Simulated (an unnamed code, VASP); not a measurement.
**Two plane-wave programs on AlRu**

```
CELL_PARAMETERS angstrom
3.00389 0.00000 0.00000
0.00000 3.00389 0.00000
0.00000 0.00000 6.00778
ATOMIC_POSITIONS crystal
Al 0.00000 0.00000 0.99501
Al 0.00000 0.00000 0.50499
Ru 0.50000 0.50000 0.25000
Ru 0.50000 0.50000 0.75000
```

Change from the starting cell: mode 4 frozen in at -0.000 Å and mode 12 at -0.030 Å (largest displacements).

Alike in both runs: task single point; functional PBE; k mesh 14 × 14 × 8; occupations gaussian, width 0.15 eV; no spin polarisation.

|  | VASP | unnamed code |
| --- | --- | --- |
| version | VASP 6.6.1 | unnamed code |
| potentials or method | VASP PAW PBE potentials, release 64 (Al, Ru_pv) | scalar-relativistic, plane waves, PAW |
| plane-wave cutoff (eV) | 520 | 420 |
| valence electrons in the cell | 34 | 38 |

VASP gave:

| Item | Value |
| --- | --- |
| gap on the k mesh at the Fermi level (eV) | none |
| pressure (GPa) | 0.2 |
| traceless stress, the component that is largest in VASP (GPa) | -0.10 |
| rms of the force components (eV/Å) | 0.131 |

Task: Which values does the unnamed code return?

Result: gap on the k mesh at the Fermi level (eV): none; pressure (GPa): 0.1; traceless stress, the component that is largest in VASP (GPa): -0.10; rms of the force components (eV/Å): 0.131.

Atom by atom the forces differ by 0.000 eV/Å (rms over components). A gap of «none» marks a metal or a gap that the smearing closes. VASP's potentials hold 34 valence electrons a cell and the unnamed code's 38, so a difference there can come from the potentials and not from the codes.

Time and hardware:

|  | VASP | unnamed code |
| --- | --- | --- |
| wall time | not given | 2.8 s |
| run on | 1 core | 2 threads |
| processor | AMD EPYC 9R45 (Zen 5) | AMD EPYC 9R45 (Zen 5) |
| launch command | `mpirun -np 1 vasp_std > vasp.out` | `dft run input.yaml --threads 2 --pin off --max-ram 4096MiB --backend cpu --events-out ev --progress --plain --runs-dir out` |

Each time is that of a single run on a host shared with other jobs, which can slow it. A time includes anything else that the run computed. The unnamed code was a development build.
